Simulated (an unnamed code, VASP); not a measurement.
## Two plane-wave programs on ZrTi3C4

INCAR

```
SYSTEM = ZrTi3C4
PREC = Accurate
ENCUT = 520
EDIFF = 1E-7
ISMEAR = 0
SIGMA = 0.1
LREAL = .FALSE.
LASPH = .TRUE.
NELM = 100
ALGO = Normal
ISIF = 2
LWAVE = .FALSE.
LCHARG = .FALSE.
GGA = PE
NBANDS = 42
```

KPOINTS

```
Automatic mesh
0
G
  6 4 4
  0 0 0
```

File POSCAR:

```
ZrTi3C4
1.0
    3.3979412100      0.0000000000      0.0000000000
    0.0000000000      4.8054145400      0.0000000000
    0.0000000000      0.0000000000      6.7958824200
Zr Ti C
1 3 4
Direct
    0.5000000000      0.5000000000      0.5000000000
    0.0000000000      0.0000000000      0.2500000000
    0.0000000000      0.0000000000      0.7500000000
    0.5000000000      0.5000000000      0.0000000000
    0.0000000000      0.5000000000      0.7500000000
    0.5000000000      0.0000000000      0.0000000000
    0.0000000000      0.5000000000      0.2500000000
    0.5000000000      0.0000000000      0.5000000000
```

Input for the unnamed code:

```yaml
crystal:
  lattice:
    - [3.39794121, 0.0, 0.0]
    - [0.0, 4.80541454, 0.0]
    - [0.0, 0.0, 6.79588242]
  atoms:
    - { symbol: Zr, position: [0.5, 0.5, 0.5] }
    - { symbol: Ti, position: [0.0, 0.0, 0.25] }
    - { symbol: Ti, position: [0.0, 0.0, 0.75] }
    - { symbol: Ti, position: [0.5, 0.5, 0.0] }
    - { symbol: C, position: [0.0, 0.5, 0.75] }
    - { symbol: C, position: [0.5, 0.0, 0.0] }
    - { symbol: C, position: [0.0, 0.5, 0.25] }
    - { symbol: C, position: [0.5, 0.0, 0.5] }
basis:
  ecutwfc: 420
kpoints:
  mp_grid: { grid: [6, 4, 4] }
hamiltonian:
  xc: pbe
scf:
  occupations: { method: gaussian, width: 0.1 }
  lower_state_search: "off"
output:
  forces: true
  stress: true
  eigenvalues: true
```

Alike in both runs: task single point; functional PBE; k mesh 6 × 4 × 4; occupations gaussian, width 0.1 eV; no spin polarisation.

```csv
,VASP,unnamed code
version,VASP 6.6.1,unnamed code
potentials or method,"VASP PAW PBE potentials, release 64 (Zr_sv, Ti_sv, C)","scalar-relativistic, plane waves, PAW"
plane-wave cutoff (eV),520,420
valence electrons in the cell,64,64
```

```csv
,VASP,unnamed code,unnamed code less VASP
gap on the k mesh at the Fermi level (eV),none,none,-
rms of the force components (eV/Å),0.221,0.221,0.0000
```

Atom by atom the forces differ by 0.000 eV/Å (rms over components). A gap of «none» marks a metal or a gap that the smearing closes.

How long it took:

|  | unnamed code | VASP |
| --- | --- | --- |
| wall time | 9.3 s | not given |
| run on | 1 thread | 1 core |
| processor | Arm Neoverse V1 | Intel Xeon 6975P-C (Granite Rapids) |
| launch command | `dft run input.yaml --threads 1 --pin off --max-ram 2560MiB --backend cpu --events-out ev --progress --plain --runs-dir out` | `mpirun -np 1 vasp_std > vasp.out` |

Each run was timed once on a shared host, so it is rough. A time includes anything else that the run computed. The unnamed code was a development build.
